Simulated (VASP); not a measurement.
# CoSn (P6/mmm) in VASP: relaxation of cell and atoms with PBE

Aim: the relaxation of cell and atoms of CoSn with PBE.

Everything below comes from runs of VASP 6.6.1. Logs are shortened: lines on timing, memory, paths and dates and some standing lists are left out, and cuts for length are marked.

### Step 1. The cell of the first run

Symmetry: P6/mmm, No. 191, hexagonal system. The conventional cell has a = 5.246 Å, b = 5.246 Å, c = 4.188 Å, α = 90.00°, β = 90.00°, γ = 120.00°. Within 3.4 Å of Co (site symmetry mmm) lie 6 Sn at 2.58 to 2.62 Å and 4 Co at 2.62 Å. Sn (site symmetry -6m2) has 6 Co at 2.58 Å and 3 Sn at 3.03 Å within 3.4 Å. Within 3.5 Å of Sn (site symmetry 6/mmm) lie 6 Co at 2.62 Å.

### Step 2. Relaxation of cell and atoms, PBE

File INCAR:

```
PREC = Accurate
ENCUT = 600
EDIFF = 1E-7
ISMEAR = 0
SIGMA = 0.03
LREAL = F
LASPH = T
NELM = 60
ALGO = Fast
ISIF = 3
LWAVE = F
LCHARG = F
GGA = PE
IBRION = 2
NSW = 100
EDIFFG = -0.002
```

File KPOINTS:

```
Automatic mesh
0
Gamma
  12 12 12
```

File POSCAR:

```
CoSn
1.0
    5.2460399276      0.0000000000      0.0000000000
   -2.6230199638      4.5432038466      0.0000000000
    0.0000000000      0.0000000000      4.1875903000
Co Sn
3 3
Direct
    0.0000000000      0.5000000000      0.0000000000
    0.5000000000      0.5000000000      0.0000000000
    0.5000000000      0.0000000000      0.0000000000
    0.6666666700      0.3333333300      0.5000000000
    0.3333333300      0.6666666700      0.5000000000
    0.0000000000      0.0000000000      0.0000000000
```

Potentials or basis: VASP PAW PBE potentials, release 64 (Co, Sn_d).

Run with:

```
$ cat potpaw_PBE.64/Co/POTCAR potpaw_PBE.64/Sn_d/POTCAR > POTCAR
$ mpirun -np 1 vasp_std > vasp.out
```

OUTCAR:

```text
PREC = Accurate
   ENCUT = 600
   EDIFF = 1E-7
   ISMEAR = 0
   LREAL = F
   LASPH = T
   NELM = 60
   ISIF = 3
   GGA = PE
   IBRION = 2
   NSW = 100
   EDIFFG = -0.002

 ion  position               nearest neighbor table
   1  0.000  0.500  0.000-   4 2.58   5 2.58   4 2.58   5 2.58   2 2.62   2 2.62   6 2.62   6 2.62
                             3 2.62   3 2.62
   2  0.500  0.500  0.000-   4 2.58   5 2.58   4 2.58   5 2.58   1 2.62   1 2.62   6 2.62   3 2.62
                             3 2.62   6 2.62
   3  0.500  0.000  0.000-   4 2.58   5 2.58   4 2.58   5 2.58   6 2.62   6 2.62   1 2.62   2 2.62
                             2 2.62   1 2.62
   4  0.667  0.333  0.500-   1 2.58   1 2.58   3 2.58   3 2.58   2 2.58   2 2.58   5 3.03   5 3.03
                             5 3.03   6 3.68   6 3.68   6 3.68   6 3.68   6 3.68   6 3.68
   5  0.333  0.667  0.500-   1 2.58   1 2.58   3 2.58   3 2.58   2 2.58   2 2.58   4 3.03   4 3.03
                             4 3.03   6 3.68   6 3.68   6 3.68   6 3.68   6 3.68   6 3.68
   6  0.000  0.000  0.000-   3 2.62   3 2.62   1 2.62   1 2.62   2 2.62   2 2.62   5 3.68   4 3.68
                             5 3.68   4 3.68   4 3.68   5 3.68   5 3.68   4 3.68   5 3.68   5 3.68

  LATTYP: Found a hexagonal cell.
 ALAT       =     5.2460399276
 C/A-ratio  =     0.7982383584

  Lattice vectors:

 A1 = (   5.2460399276,   0.0000000000,   0.0000000000)
 A2 = (  -2.6230199638,   4.5432038466,   0.0000000000)
 A3 = (   0.0000000000,   0.0000000000,   4.1875903000)

Analysis of symmetry for initial positions (statically):
=====================================================================
 Subroutine PRICEL returns:
 Original cell was already a primitive cell.

 Routine SETGRP: Setting up the symmetry group for a
 hexagonal supercell.

 Subroutine GETGRP returns: Found 24 space group operations
 (whereof 24 operations were pure point group operations)
 out of a pool of 24 trial point group operations.

The static configuration has the point symmetry D_6h.

Analysis of symmetry for dynamics (positions and initial velocities):
=====================================================================
 Subroutine PRICEL returns:
 Original cell was already a primitive cell.

 Routine SETGRP: Setting up the symmetry group for a
 hexagonal supercell.

 Subroutine GETGRP returns: Found 24 space group operations
 (whereof 24 operations were pure point group operations)
 out of a pool of 24 trial point group operations.

The dynamic configuration has the point symmetry D_6h.

 Subroutine INISYM returns: Found 24 space group operations
 (whereof 24 operations are pure point group operations),
 and found     1 'primitive' translations

----------------------------------------------------------------------------------------

                                     Primitive cell

  volume of cell :      99.8063

  direct lattice vectors                    reciprocal lattice vectors
     5.246039928  0.000000000  0.000000000     0.190619975  0.110054494  0.000000000
    -2.623019964  4.543203847  0.000000000     0.000000000  0.220108988  0.000000000
     0.000000000  0.000000000  4.187590300     0.000000000  0.000000000  0.238800821

  length of vectors
     5.246039928  5.246039928  4.187590300     0.220108988  0.220108988  0.238800821

  position of ions in fractional coordinates (direct lattice)
     0.000000000  0.500000000  0.000000000
     0.500000000  0.500000000  0.000000000
     0.500000000  0.000000000  0.000000000
     0.666666670  0.333333330  0.500000000
     0.333333330  0.666666670  0.500000000
     0.000000000  0.000000000  0.000000000

  ion indices of the primitive-cell ions
   primitive index   ion index
                 1           1
                 2           2
                 3           3
                 4           4
                 5           5
                 6           6

----------------------------------------------------------------------------------------

 KPOINTS: Automatic mesh

Automatic generation of k-mesh.
 Grid dimensions read from file:
 generate k-points for:   12   12   12

 Generating k-lattice:

  Cartesian coordinates                     Fractional coordinates (reciprocal lattice)
     0.015884998  0.009171208  0.000000000     0.083333333  0.000000000  0.000000000
     0.000000000  0.018342416  0.000000000     0.000000000  0.083333333  0.000000000
     0.000000000  0.000000000  0.019900068     0.000000000  0.000000000  0.083333333

  Length of vectors
     0.018342416  0.018342416  0.019900068

  Shift w.r.t. Gamma in fractional coordinates (k-lattice)
     0.000000000  0.000000000  0.000000000

 Subroutine IBZKPT returns following result:
 ===========================================

 Found    133 irreducible k-points:

 Following reciprocal coordinates:
            Coordinates               Weight
  0.000000  0.000000  0.000000      1.000000
  0.083333  0.000000  0.000000      6.000000
  0.166667  0.000000  0.000000      6.000000
  0.250000  0.000000  0.000000      6.000000
  0.333333  0.000000  0.000000      6.000000
  0.416667  0.000000  0.000000      6.000000
[... 16 lines left out ...]
  0.250000  0.000000  0.083333     12.000000
  0.333333  0.000000  0.083333     12.000000
 [... further k-points ...]
   k-points           NKPTS =    133   k-points in BZ     NKDIM =    133   number of bands    NBANDS=     41
   number of dos      NEDOS =    301   number of ions     NIONS =      6
   total plane-waves  NPLWV =  63504
   dimension x,y,z NGX =    42 NGY =   42 NGZ =   36
   dimension x,y,z NGXF=    84 NGYF=   84 NGZF=   72
   ions per type =               3   3
   NGX,Y,Z   is equivalent  to a cutoff of  13.31, 13.31, 14.29 a.u.
   NGXF,Y,Z  is equivalent  to a cutoff of  26.62, 26.62, 28.58 a.u.
 SYSTEM =  unknown system
   PREC   = accura    normal or accurate (medium, high low for compatibility)
   ISTART =      0    job   : 0-new  1-cont  2-samecut
   ICHARG =      2    charge: 1-file 2-atom 10-const
   ISPIN  =      1    spin polarized calculation?
   LNONCOLLINEAR =      F non collinear calculations
   LSORBIT =      F    spin-orbit coupling
   LASPH  =      T    aspherical Exc in radial PAW
   ENCUT  =  600.0 eV  44.10 Ry    6.64 a.u.  10.48 10.48  8.36*2*pi/ulx,y,z
   NELM   =     60;   NELMIN=  2; NELMDL= -5     # of ELM steps
   EDIFF  = 0.1E-06   stopping-criterion for ELM
   LREAL  =      F    real-space projection
   EDIFFG = -.2E-02   stopping-criterion for IOM
   NSW    =    100    number of steps for IOM
   IBRION =      2    ionic relax: 0-MD 1-quasi-New 2-CG
   NFREE  =      1    steps in history (QN), initial steepest desc. (CG)
   ISIF   =      3    stress and relaxation
   ISYM   =      2    0-nonsym 1-usesym 2-fastsym
   POTIM  = 0.5000    time-step for ionic-motion
   TEBEG  =    0.0;   TEEND  =   0.0 temperature during run
   PSTRESS=    0.0 pullay stress
   NELECT =      69.0000    total number of electrons
   NUPDOWN=      -1.0000    fix difference up-down
   EMIN   =  10.00;   EMAX   =-10.00  energy-range for DOS
   EFERMI =   0.00;   METHOD = LEGACY
   ISMEAR =     0;   SIGMA  =   0.03  broadening in eV -4-tet -1-fermi 0-gaus
   EFERMI_NEDOS =   21; number of points for ismear=-14 and -15
   IALGO  =     68    algorithm
   IMIX   =      4    mixing-type and parameters
     AMIX     =   0.40;   BMIX     =  1.00
     AMIX_MAG =   1.60;   BMIX_MAG =  1.00
  volume/ion in A,a.u.               =      16.63       112.25
  Fermi-wavevector in a.u.,A,eV,Ry     =   1.447567  2.735504 28.510312  2.095449
  Thomas-Fermi vector in A             =   2.565507
   LORBIT       =      0    0 simple, 1 ext, 2 COOP (PROOUT), +10 PAW based schemes
   GGA     = PE    functional components
   LHFCALC =     F    Hartree Fock is set to
   AEXX    =    0.0000 exact exchange contribution
   IVDW    =     0    specifies the selected vdW correction
   LEPSILON=     F    determine dielectric tensor
   LRPA    =     F    only Hartree local field effects (RPA)
 conjugate gradient relaxation of ions
 non-spin polarized calculation
 RMM-DIIS sequential band-by-band and
 Gauss-broadening in eV      SIGMA  =   0.03
  energy-cutoff  :      600.00
  volume of cell :       99.81
 maximum number of plane-waves:      3377
 NGX is ok and might be reduce to    42
   NGX = 21   NGY = 21   NGZ = 17

--------------------------------------- Ionic step        1  -------------------------------------------

 number of electron      69.0000021 magnetization

 Free energy of the ion-electron system (eV)
  ---------------------------------------------------
  ext. energy  EPLUGINS =         0.00000000
  ---------------------------------------------------
  free energy    TOTEN  =       -33.20565155 eV

  energy without entropy =      -33.20380435  energy(sigma->0) =      -33.20472795

 E-fermi :  10.1849     XC(G=0): -11.8591

 val. band max:       10.1813286502   @ k =   0.4167   0.1667   0.3333
 cond. band min:      10.1856305604   @ k =   0.1667   0.1667   0.3333
 fundamental gap:      0.0043019102
 Fermi energy:        10.1849114812

 k-point     1 :       0.0000    0.0000    0.0000
  band No.  band energies     occupation
      1     -11.3558      2.00000
      2     -11.2415      2.00000
      3     -11.2415      2.00000
      4     -11.2369      2.00000
      5     -11.2369      2.00000
      6     -11.1405      2.00000
[... 1045 lines left out ...]
     40      13.7638      0.00000
     41      14.2208      0.00000

 [... further k-points ...]

------------------------ aborting loop because EDIFF is reached ----------------------------------------

  FORCE on cell =-STRESS in cart. coord.  units (eV):
  Direction    XX          YY          ZZ          XY          YZ          ZX
  --------------------------------------------------------------------------------------
  -------------------------------------------------------------------------------------
  Total        2.4675880      2.4675880      2.4666828      0.0000000      0.0000000     -0.0000000
  in kB       39.6118593     39.6118593     39.5973285      0.0000000      0.0000000     -0.0000000
  external PRESSURE =      39.6070157 kB  Pullay stress =       0.0000000 kB
[... 185 lines left out ...]
  energy  without entropy=      -33.2385581195  energy(sigma->0) =      -33.23951412

--------------------------------------- Ionic step        6  -------------------------------------------

 number of electron      69.0000012 magnetization

 Free energy of the ion-electron system (eV)
  ---------------------------------------------------
  ext. energy  EPLUGINS =         0.00000000
  ---------------------------------------------------
  free energy    TOTEN  =       -33.24047527 eV

  energy without entropy =      -33.23856249  energy(sigma->0) =      -33.23951888

 E-fermi :   9.7877     XC(G=0): -11.7074

 val. band max:        9.7836744033   @ k =   0.4167   0.1667   0.3333
 cond. band min:       9.7879469579   @ k =   0.1667   0.1667   0.0833
 fundamental gap:      0.0042725546
 Fermi energy:         9.7876942839

 k-point     1 :       0.0000    0.0000    0.0000
  band No.  band energies     occupation
      1     -11.7490      2.00000
      2     -11.6369      2.00000
      3     -11.6369      2.00000
      4     -11.6135      2.00000
      5     -11.6135      2.00000
      6     -11.5127      2.00000
[... 1045 lines left out ...]
     40      13.2212      0.00000
     41      13.6078      0.00000

 [... further k-points ...]

------------------------ aborting loop because EDIFF is reached ----------------------------------------

  FORCE on cell =-STRESS in cart. coord.  units (eV):
  Direction    XX          YY          ZZ          XY          YZ          ZX
  --------------------------------------------------------------------------------------
  -------------------------------------------------------------------------------------
  Total        0.0028479      0.0028479      0.0067774      0.0000000      0.0000000     -0.0000000
  in kB        0.0444215      0.0444215      0.1057146      0.0000000      0.0000000     -0.0000000
  external PRESSURE =       0.0648525 kB  Pullay stress =       0.0000000 kB
[... 21 lines left out ...]
  FREE ENERGIE OF THE ION-ELECTRON SYSTEM (eV)
  ---------------------------------------------------
  free  energy   TOTEN  =       -33.2404752749 eV

  energy  without entropy=      -33.2385624893  energy(sigma->0) =      -33.23951888

 reached required accuracy - stopping structural energy minimisation
```

Wall time 87 min (1 thread of Oxide Virtual Turin-like, shared host); peak memory 0.62 GiB.

What came out:

* Free energy: -33.2405 eV
* Relaxed volume: 17.12 Å³/atom
* Relaxed cell: a = 5.296 Å, b = 5.296 Å, c = 4.228 Å, α = 90.00°, β = 90.00°, γ = 120.00°
* Space group after relaxing (to 0.1 Å): P6/mmm (No. 191)
* Energy gained by relaxing: 5.8 meV/atom
* Ionic steps: 6
* Pressure after relaxing: 0.0 GPa
* Band gap on the k mesh: zero (an odd number of electrons rules out a gap without spin polarisation)

The path:
| step | energy change (eV) | largest force (eV/Å) | pressure (GPa) | volume (Å³) |
| --- | --- | --- | --- | --- |
| 1 | 0.0000 | 0.0000 | 3.96 | 99.81 |
| 2 | 0.0013 | 0.0000 | -3.56 | 105.86 |
| 3 | -0.0348 | 0.0000 | 0.01 | 102.73 |
| 4 | -0.0348 | 0.0000 | -0.07 | 102.79 |
| 5 | -0.0348 | 0.0000 | 0.05 | 102.68 |
| 6 | -0.0348 | 0.0000 | 0.01 | 102.72 |

Final structure:
```cif
data_structure
_symmetry_space_group_name_H-M 'P 1'
_symmetry_Int_Tables_number 1
_cell_length_a 5.2965
_cell_length_b 5.2965
_cell_length_c 4.2280
_cell_angle_alpha 90.000
_cell_angle_beta 90.000
_cell_angle_gamma 120.000
_cell_volume 102.72
loop_
_atom_site_label
_atom_site_type_symbol
_atom_site_fract_x
_atom_site_fract_y
_atom_site_fract_z
_atom_site_occupancy
Co1 Co 0.00000 0.50000 0.00000 1
Co2 Co 0.50000 0.50000 0.00000 1
Co3 Co 0.50000 0.00000 0.00000 1
Sn1 Sn 0.66667 0.33333 0.50000 1
Sn2 Sn 0.33333 0.66667 0.50000 1
Sn3 Sn 0.00000 0.00000 0.00000 1
```

Levels at points of the mesh, in eV from the Fermi level:
| k point | band 30 | band 31 | band 32 | band 33 | band 34 | band 35 | band 36 | band 37 | band 38 | band 39 |
| --- | --- | --- | --- | --- | --- | --- | --- | --- | --- | --- |
| (0.00, 0.00, 0.00) | -0.47 | -0.45 | -0.45 | -0.42 | -0.42 | 0.48 | 0.56 | 1.32 | 1.32 | 2.90 |
| (0.50, 0.00, 0.00) | -0.95 | -0.65 | -0.43 | -0.43 | 0.69 | 0.98 | 1.61 | 1.75 | 2.42 | 3.26 |
| (0.00, 0.00, 0.50) | -0.94 | -0.94 | -0.52 | -0.51 | -0.51 | -0.41 | -0.41 | -0.15 | 0.48 | 1.18 |
| (0.50, 0.00, 0.50) | -1.20 | -0.95 | -0.71 | -0.51 | -0.45 | -0.41 | -0.16 | 0.41 | 1.21 | 3.88 |

Caveat: spin-orbit coupling is left out, which moves the levels of the heavy elements; the run has no spin polarisation.
